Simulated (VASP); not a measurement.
TmI4:

```xyz
5
Lattice="6.6921 0.0000 0.0000 0.0000 6.6921 0.0000 0.0000 0.0000 4.8431" Properties=species:S:1:pos:R:3 pbc="T T T"
Tm    0.0000    0.0000    2.4216
I     4.9170    4.9170    2.4216
I     1.7751    1.7751    2.4216
I     1.7751    4.9170    2.4216
I     4.9170    1.7751    2.4216
```

The cell was generated, and may not be a known phase.

```yaml
Program: VASP 6.6.1
Task: relaxation of cell and atoms
Functional: PBE
Potentials_or_basis: VASP PAW PBE potentials, release 64 (Tm_3, I), 4f in core
Cutoff: 500 eV
k_mesh: 3 × 3 × 4
Occupations: gaussian, width 0.2 eV
Spin: no spin polarisation
```

At the start: pressure 16.9 GPa; volume 43.38 Å³/atom.

**Question.** How do energy, volume and symmetry change on relaxing?

**Answer.** Over 19 steps the energy falls by 880.6 meV/atom and the volume is 77.71 Å³/atom (+79.1 %); space group P4/mmm (No. 123, to 0.1 Å) before and after.

Step by step:
```
step  energy change (eV)  largest force (eV/Å)  pressure (GPa)  volume (Å³)
   1              0.0000                3.2693           16.90       216.90
   2             -0.8529                1.4742           -3.36       384.62
   3             -3.9298                1.1021           -0.17       282.75
   4             -3.9500                1.0249            0.21       279.20
   5             -3.9562                0.9533            0.55       276.20
   6             -4.1058                0.7008            0.27       284.16
   7             -4.3130                0.1641            0.03       308.93
   8             -4.3282                0.0568            0.06       315.88
   9             -4.3324                0.0279            0.11       321.88
  10             -4.3325                0.0408            0.12       322.84
  11             -4.3396                0.0094            0.05       327.19
  12             -4.3540                0.0825           -0.16       340.32
  13             -4.3567                0.2554           -0.49       367.03
  14             -4.3592                0.2003           -0.39       358.15
  15             -4.3607                0.1962           -0.38       358.82
  16             -4.3649                0.1838           -0.36       360.84
  17             -4.3727                0.1594           -0.31       364.87
  18             -4.3857                0.1101           -0.21       372.85
  19             -4.4028                0.0103           -0.03       388.56
```

Final structure:
```yaml
crystal:
  lattice:
    - [7.97174, 0.00000, 0.00000]
    - [0.00000, 7.97174, 0.00000]
    - [0.00000, 0.00000, 6.11432]
  atoms:
    - { symbol: Tm, position: [0.00000, 0.00000, 0.50000] }
    - { symbol: I, position: [0.74518, 0.74518, 0.50000] }
    - { symbol: I, position: [0.25482, 0.25482, 0.50000] }
    - { symbol: I, position: [0.25482, 0.74518, 0.50000] }
    - { symbol: I, position: [0.74518, 0.25482, 0.50000] }
```

Caveat: the volume moved by over 15 % at a fixed basis, so the end points are rough; this functional lacks dispersion, which binds layers or chains, so the pressure and a relaxed spacing across them are unreliable; an odd number of electrons without spin polarisation forces a metal; a magnetic or distorted state may lie lower; the run has no spin polarisation.

The PBE cell relaxation behind this (5 atoms in its input) needed 7.4 min on one MPI rank of AMD EPYC 9R45 (Zen 5). Command: `mpirun -np 1 vasp_std > vasp.out`. The host was shared with other jobs, which can slow a run.
